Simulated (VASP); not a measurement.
# MgCdN2 (P3m1) in VASP: single point with PBE

Aim: the single point of MgCdN2 with PBE.

Program: VASP 6.6.1. These are calculated values, not measurements. Logs are shortened: lines on timing, memory, paths and dates and some standing lists are left out, and cuts for length are marked.

### 1 The cell of the first run

The structure is trigonal, space group P3m1 (No. 156). The conventional cell has a = 3.553 Å, b = 3.553 Å, c = 5.984 Å, α = 90.00°, β = 90.00°, γ = 120.00°. Within 2.8 Å of Mg (site symmetry 3m) lie 4 N at 2.10 to 2.28 Å. Cd (site symmetry 3m) has 6 N at 2.62 Å and 3 Mg at 2.92 Å within 3.5 Å. N (site symmetry 3m) has 1 Mg at 2.28 Å and 3 Cd at 2.62 Å within 3.0 Å. N (site symmetry 3m) has 3 Mg at 2.10 Å and 3 Cd at 2.62 Å within 2.8 Å.

### 2 Single point, PBE

INCAR

```
ALGO = Normal ; EDIFF = 1E-6
ENCUT = 600 ; GGA = PE
GGA_COMPAT = False ; ISIF = 2
ISMEAR = 0 ; LASPH = True
LCHARG = True ; LELF = True
LREAL = False ; LVHAR = True
LWAVE = False ; NBANDS = 20
NELM = 120 ; PREC = Accurate
SIGMA = 0.1
```

KPOINTS

```
k-points
0
Gamma
  6 6 4
```

POSCAR

```
MgCdN2
1.0
    3.5528825911      0.0000000000      0.0000000000
   -1.7764412955      3.0768865806      0.0000000000
    0.0000000000      0.0000000000      5.9838310064
Mg Cd N
1 1 2
Direct
    0.6666666667      0.3333333333      0.1534420000
    0.0000000000      0.0000000000      0.5000000000
    0.6666666667      0.3333333333      0.7722310000
    0.3333333333      0.6666666667      0.2277690000
```

Potentials or basis: VASP PAW PBE potentials, release 64 (Mg, Cd, N).

The run is started by

```sh
$ cat potpaw_PBE.64/Mg/POTCAR potpaw_PBE.64/Cd/POTCAR potpaw_PBE.64/N/POTCAR > POTCAR
$ mpirun -np 1 vasp_std > vasp.out
```

OUTCAR:

```text
EDIFF = 1E-6
   ENCUT = 600
   GGA = PE
   ISIF = 2
   ISMEAR = 0
   LASPH = True
   LREAL = False
   NELM = 120
   PREC = Accurate

 ion  position               nearest neighbor table
   1  0.667  0.333  0.153-   4 2.10   4 2.10   4 2.10   3 2.28   2 2.92   2 2.92   2 2.92
   2  0.000  0.000  0.500-   3 2.62   4 2.62   3 2.62   4 2.62   3 2.62   4 2.62   1 2.92   1 2.92
                             1 2.92
   3  0.667  0.333  0.772-   1 2.28   2 2.62   2 2.62   2 2.62
   4  0.333  0.667  0.228-   1 2.10   1 2.10   1 2.10   2 2.62   2 2.62   2 2.62

  LATTYP: Found a hexagonal cell.
 ALAT       =     3.5528825911
 C/A-ratio  =     1.6842186177

  Lattice vectors:

 A1 = (   3.5528825911,   0.0000000000,   0.0000000000)
 A2 = (  -1.7764412955,   3.0768865806,   0.0000000000)
 A3 = (   0.0000000000,   0.0000000000,   5.9838310064)

Analysis of symmetry for initial positions (statically):
=====================================================================
 Subroutine PRICEL returns:
 Original cell was already a primitive cell.

 Routine SETGRP: Setting up the symmetry group for a
 hexagonal supercell.

 Subroutine GETGRP returns: Found  6 space group operations
 (whereof  6 operations were pure point group operations)
 out of a pool of 24 trial point group operations.

The static configuration has the point symmetry C_3v.

Analysis of symmetry for dynamics (positions and initial velocities):
=====================================================================
 Subroutine PRICEL returns:
 Original cell was already a primitive cell.

 Routine SETGRP: Setting up the symmetry group for a
 hexagonal supercell.

 Subroutine GETGRP returns: Found  6 space group operations
 (whereof  6 operations were pure point group operations)
 out of a pool of 24 trial point group operations.

The dynamic configuration has the point symmetry C_3v.

 Subroutine INISYM returns: Found  6 space group operations
 (whereof  6 operations are pure point group operations),
 and found     1 'primitive' translations

----------------------------------------------------------------------------------------

                                     Primitive cell

  volume of cell :      65.4141

  direct lattice vectors                    reciprocal lattice vectors
     3.552882591  0.000000000  0.000000000     0.281461595  0.162501927  0.000000000
    -1.776441295  3.076886581  0.000000000     0.000000000  0.325003855  0.000000000
     0.000000000  0.000000000  5.983831006     0.000000000  0.000000000  0.167117019

  length of vectors
     3.552882591  3.552882591  5.983831006     0.325003855  0.325003855  0.167117019

  position of ions in fractional coordinates (direct lattice)
     0.666666667  0.333333333  0.153442000
     0.000000000  0.000000000  0.500000000
     0.666666667  0.333333333  0.772231000
     0.333333333  0.666666667  0.227769000

  ion indices of the primitive-cell ions
   primitive index   ion index
                 1           1
                 2           2
                 3           3
                 4           4

----------------------------------------------------------------------------------------

 KPOINTS: k-points

Automatic generation of k-mesh.
 Grid dimensions read from file:
 generate k-points for:    6    6    4

 Generating k-lattice:

  Cartesian coordinates                     Fractional coordinates (reciprocal lattice)
     0.046910266  0.027083655  0.000000000     0.166666667  0.000000000  0.000000000
     0.000000000  0.054167309  0.000000000     0.000000000  0.166666667  0.000000000
     0.000000000  0.000000000  0.041779255     0.000000000  0.000000000  0.250000000

  Length of vectors
     0.054167309  0.054167309  0.041779255

  Shift w.r.t. Gamma in fractional coordinates (k-lattice)
     0.000000000  0.000000000  0.000000000

 Subroutine IBZKPT returns following result:
 ===========================================

 Found     24 irreducible k-points:

 Following reciprocal coordinates:
            Coordinates               Weight
  0.000000  0.000000  0.000000      1.000000
  0.166667  0.000000  0.000000      6.000000
  0.333333 -0.000000  0.000000      6.000000
  0.500000  0.000000  0.000000      3.000000
  0.166667  0.166667  0.000000      6.000000
  0.333333  0.166667  0.000000     12.000000
[... 16 lines left out ...]
  0.333333  0.166667  0.500000     12.000000
  0.333333  0.333333  0.500000      2.000000
   k-points           NKPTS =     24   k-points in BZ     NKDIM =     24   number of bands    NBANDS=     20
   number of dos      NEDOS =    301   number of ions     NIONS =      4
   total plane-waves  NPLWV =  37632
   dimension x,y,z NGX =    28 NGY =   28 NGZ =   48
   dimension x,y,z NGXF=    56 NGYF=   56 NGZF=   96
   ions per type =               1   1   2
   NGX,Y,Z   is equivalent  to a cutoff of  13.10, 13.10, 13.34 a.u.
   NGXF,Y,Z  is equivalent  to a cutoff of  26.20, 26.20, 26.67 a.u.
 SYSTEM =  unknown system
   PREC   = accura    normal or accurate (medium, high low for compatibility)
   ISTART =      0    job   : 0-new  1-cont  2-samecut
   ICHARG =      2    charge: 1-file 2-atom 10-const
   ISPIN  =      1    spin polarized calculation?
   LNONCOLLINEAR =      F non collinear calculations
   LSORBIT =      F    spin-orbit coupling
   LASPH  =      T    aspherical Exc in radial PAW
   ENCUT  =  600.0 eV  44.10 Ry    6.64 a.u.   7.10  7.10 11.95*2*pi/ulx,y,z
   NELM   =    120;   NELMIN=  2; NELMDL= -5     # of ELM steps
   EDIFF  = 0.1E-05   stopping-criterion for ELM
   LREAL  =      F    real-space projection
[... 7 lines left out ...]
   TEBEG  =    0.0;   TEEND  =   0.0 temperature during run
   PSTRESS=    0.0 pullay stress
   NELECT =      24.0000    total number of electrons
   NUPDOWN=      -1.0000    fix difference up-down
   EMIN   =  10.00;   EMAX   =-10.00  energy-range for DOS
   EFERMI =   0.00;   METHOD = LEGACY
   ISMEAR =     0;   SIGMA  =   0.10  broadening in eV -4-tet -1-fermi 0-gaus
   EFERMI_NEDOS =   21; number of points for ismear=-14 and -15
   IALGO  =     38    algorithm
   IMIX   =      4    mixing-type and parameters
     AMIX     =   0.40;   BMIX     =  1.00
     AMIX_MAG =   1.60;   BMIX_MAG =  1.00
  volume/ion in A,a.u.               =      16.35       110.36
  Fermi-wavevector in a.u.,A,eV,Ry     =   1.171983  2.214727 18.688207  1.373544
  Thomas-Fermi vector in A             =   2.308419
   LORBIT       =      0    0 simple, 1 ext, 2 COOP (PROOUT), +10 PAW based schemes
   GGA     = PE    functional components
   LHFCALC =     F    Hartree Fock is set to
   AEXX    =    0.0000 exact exchange contribution
   IVDW    =     0    specifies the selected vdW correction
   LEPSILON=     F    determine dielectric tensor
   LRPA    =     F    only Hartree local field effects (RPA)
 non-spin polarized calculation
 Gauss-broadening in eV      SIGMA  =   0.10
  energy-cutoff  :      600.00
  volume of cell :       65.41
 maximum number of plane-waves:      2211
   NGX = 15   NGY = 15   NGZ = 23

 number of electron      24.0000004 magnetization

 Free energy of the ion-electron system (eV)
  ---------------------------------------------------
  ext. energy  EPLUGINS =         0.00000000
  ---------------------------------------------------
  free energy    TOTEN  =       -15.31737755 eV

  energy without entropy =      -15.29664643  energy(sigma->0) =      -15.30701199

 E-fermi :   0.6900     XC(G=0):  -9.6203

 val. band max:        0.6715289788   @ k =   0.5000   0.0000   0.5000
 cond. band min:       0.7413379024   @ k =   0.3333   0.1667   0.2500
 fundamental gap:      0.0698089237
 Fermi energy:         0.6900378439

 k-point     1 :       0.0000    0.0000    0.0000
  band No.  band energies     occupation
      1     -12.2150      2.00000
      2     -11.2980      2.00000
      3      -6.8661      2.00000
      4      -6.7946      2.00000
      5      -6.7946      2.00000
      6      -6.5854      2.00000
[... 12 lines left out ...]
     19      13.5106      0.00000
     20      14.4184      0.00000

 k-point     2 :       0.1667    0.0000    0.0000
  band No.  band energies     occupation
      1     -12.0430      2.00000
      2     -11.2665      2.00000
      3      -6.8371      2.00000
      4      -6.7565      2.00000
      5      -6.7088      2.00000
      6      -6.6071      2.00000
[... 12 lines left out ...]
     19      12.2939      0.00000
     20      13.4210      0.00000

 k-point     3 :       0.3333   -0.0000    0.0000
  band No.  band energies     occupation
      1     -11.6590      2.00000
      2     -11.2073      2.00000
      3      -6.9036      2.00000
      4      -6.6757      2.00000
      5      -6.6735      2.00000
      6      -6.5041      2.00000
[... 12 lines left out ...]
     19      10.8064      0.00000
     20      11.8200      0.00000

 k-point     4 :       0.5000    0.0000    0.0000
  band No.  band energies     occupation
      1     -11.4367      2.00000
      2     -11.1841      2.00000
      3      -6.9560      2.00000
      4      -6.6974      2.00000
      5      -6.6796      2.00000
      6      -6.4051      2.00000
[... 12 lines left out ...]
     19      10.2558      0.00000
     20      11.5782      0.00000

 k-point     5 :       0.1667    0.1667    0.0000
  band No.  band energies     occupation
      1     -11.7633      2.00000
      2     -11.2196      2.00000
      3      -6.8216      2.00000
      4      -6.7409      2.00000
      5      -6.6566      2.00000
      6      -6.5533      2.00000
[... 12 lines left out ...]
     19      11.5565      0.00000
     20      12.4558      0.00000
[... 353 lines left out ...]
      6      -6.4052      2.00000
[... 12 lines left out ...]
     19      10.4527      0.00000
     20      11.4177      0.00000

 k-point    22 :       0.1667    0.1667    0.5000
  band No.  band energies     occupation
      1     -11.6772      2.00000
      2     -11.3114      2.00000
      3      -6.8331      2.00000
      4      -6.7256      2.00000
      5      -6.6565      2.00000
      6      -6.5802      2.00000
[... 12 lines left out ...]
     19      11.1445      0.00000
     20      11.9273      0.00000

 k-point    23 :       0.3333    0.1667    0.5000
  band No.  band energies     occupation
      1     -11.4619      2.00000
      2     -11.1537      2.00000
      3      -6.8792      2.00000
      4      -6.6908      2.00000
      5      -6.6300      2.00000
      6      -6.4825      2.00000
[... 12 lines left out ...]
     19      10.6097      0.00000
     20      12.1441      0.00000

 k-point    24 :       0.3333    0.3333    0.5000
  band No.  band energies     occupation
      1     -11.3626      2.00000
      2     -11.1345      2.00000
      3      -6.8114      2.00000
      4      -6.6756      2.00000
      5      -6.5768      2.00000
      6      -6.4922      2.00000
[... 12 lines left out ...]
     19      10.7356      0.00000
     20      11.5257      0.00000

------------------------ aborting loop because EDIFF is reached ----------------------------------------

  FORCE on cell =-STRESS in cart. coord.  units (eV):
  Direction    XX          YY          ZZ          XY          YZ          ZX
  --------------------------------------------------------------------------------------
  -------------------------------------------------------------------------------------
  Total       -3.4560485     -3.4560485     -4.7950064     -0.0000000     -0.0000000      0.0000000
  in kB      -84.6483999    -84.6483999   -117.4432630     -0.0000000     -0.0000000      0.0000000
  external PRESSURE =     -95.5800209 kB  Pullay stress =       0.0000000 kB

 VOLUME and BASIS-vectors are now :
 -----------------------------------------------------------------------------
  energy-cutoff  :      600.00
  volume of cell :       65.41
      direct lattice vectors                 reciprocal lattice vectors
     3.552882591  0.000000000  0.000000000     0.281461595  0.162501927  0.000000000
    -1.776441295  3.076886581  0.000000000     0.000000000  0.325003855  0.000000000
     0.000000000  0.000000000  5.983831006     0.000000000  0.000000000  0.167117019

 POSITION                                       TOTAL-FORCE (eV/Angst)
 -----------------------------------------------------------------------------------
      1.77644      1.02563      0.91817         0.000000      0.000000     -1.911721
      0.00000      0.00000      2.99192         0.000000     -0.000000      1.695007
      1.77644      1.02563      4.62090        -0.000000      0.000000     -1.019471
     -0.00000      2.05126      1.36293         0.000000      0.000000      1.236186
 -----------------------------------------------------------------------------------
    total drift:                               -0.000000      0.000000      0.000303

  FREE ENERGIE OF THE ION-ELECTRON SYSTEM (eV)
  ---------------------------------------------------
  free  energy   TOTEN  =       -15.3173775465 eV

  energy  without entropy=      -15.2966464300  energy(sigma->0) =      -15.30701199
```

Run time: 72 s. Hardware: 1 thread of Intel Xeon 8259CL, shared host; peak memory 0.21 GiB.

Results:

* Free energy: -15.3174 eV
* Pressure: -9.6 GPa
* Largest force: 1.912 eV/Å
* Band gap on the k mesh: zero (band 12 reaches 1.11 eV, above the bottom of band 13 at 0.08 eV)

Forces on the atoms (eV/Å):
```
Mg   0.000  0.000 -1.912
Cd   0.000  0.000  1.695
N    0.000  0.000 -1.019
N    0.000  0.000  1.236
```

Stress tensor (GPa, compression positive):
```
 -8.46   0.00   0.00
  0.00  -8.46   0.00
  0.00   0.00 -11.74
```

Caveat: forces of over 1 eV/Å act on the atoms, so gaps and moduli don't describe the material at rest.
